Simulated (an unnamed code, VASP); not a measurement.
## CuO in VASP and in the unnamed code

The input INCAR:

```
SYSTEM = CuO
PREC = Accurate
ENCUT = 820
EDIFF = 1E-6
ISMEAR = -1
SIGMA = 0.05
LREAL = .FALSE.
LASPH = .TRUE.
NELM = 120
ALGO = Normal
ISIF = 2
LWAVE = .FALSE.
LCHARG = .FALSE.
GGA = VW
NBANDS = 33
GGA_COMPAT = .FALSE.
```

Contents of KPOINTS:

```
regular mesh
0
G
  10 10 5
  0 0 0
```

The input POSCAR:

```
CuO
1.0
    2.2940437287     -1.6763657078      0.0000000000
    2.2940437287      1.6763657078      0.0000000000
   -0.8326750593      0.0000000000      4.9546185987
Cu O
2 2
Direct
    0.5000000000      0.0000000000      0.5000000000
    0.0000000000      0.5000000000      0.0000000000
    0.4184000000      0.5816000000      0.7500000000
    0.5816000000      0.4184000000      0.2500000000
```

input.yaml

```yaml
crystal:
  lattice:
    - [2.2940437287, -1.6763657078, 0.0]
    - [2.2940437287, 1.6763657078, 0.0]
    - [-0.8326750593, 0.0, 4.9546185987]
  atoms:
    - { symbol: Cu, position: [0.5, 0.0, 0.5] }
    - { symbol: Cu, position: [0.0, 0.5, 0.0] }
    - { symbol: O, position: [0.4184, 0.5816, 0.75] }
    - { symbol: O, position: [0.5816, 0.4184, 0.25] }
hamiltonian:
  xc: { exchange: slater, correlation: vwn5 }
  pseudopotentials: { kind: paw }
kpoints:
  mp_grid: { grid: [10, 10, 5] }
scf:
  occupations: { method: fermi_dirac, width: 0.05 }
output:
  forces: true
  stress: true
  eigenvalues: true
```

Alike in both runs: task single point; functional SVWN5; k mesh 10 × 10 × 5; occupations fermi-dirac, width 0.05 eV; no spin polarisation.

|  | VASP | unnamed code |
| --- | --- | --- |
| version | VASP 6.6.1 | unnamed code |
| potentials or method | VASP PAW PBE potentials, release 64 (Cu_sv_GW, O) | unnamed-code PAW |
| plane-wave cutoff (eV) | 820 | 420 |
| valence electrons in the cell | 50 | 50 |

The unnamed code gave:

```
gap on the k mesh at the Fermi level (eV)                     : none
pressure (GPa)                                                : 1.9
traceless stress, the component that is largest in VASP (GPa) : -1.31
rms of the force components (eV/Å)                            : 0.112
```

Q: What did VASP give for the same quantities?

A: gap on the k mesh at the Fermi level (eV): none; pressure (GPa): 1.5; traceless stress, the component that is largest in VASP (GPa): -1.31; rms of the force components (eV/Å): 0.104.

VASP's potentials were made for PBE, not for SVWN5. Atom by atom the forces differ by 0.008 eV/Å (rms over components). A gap of «none» marks a metal or a gap that the smearing closes. The functional is the same, so the differences come from potentials, cutoffs and numerics.

Cost of the runs:

- unnamed code: 4.5 s of wall time on 2 threads of an Arm Neoverse V1, started by `dft run input.yaml --threads 2 --pin off --max-ram 5120MiB --backend cpu --events-out ev --progress --plain --runs-dir out`.

Each time is that of a single run on a host shared with other jobs, which can slow it. A time includes anything else that the run computed. The unnamed code was a development build. These times show the scale of the cost.
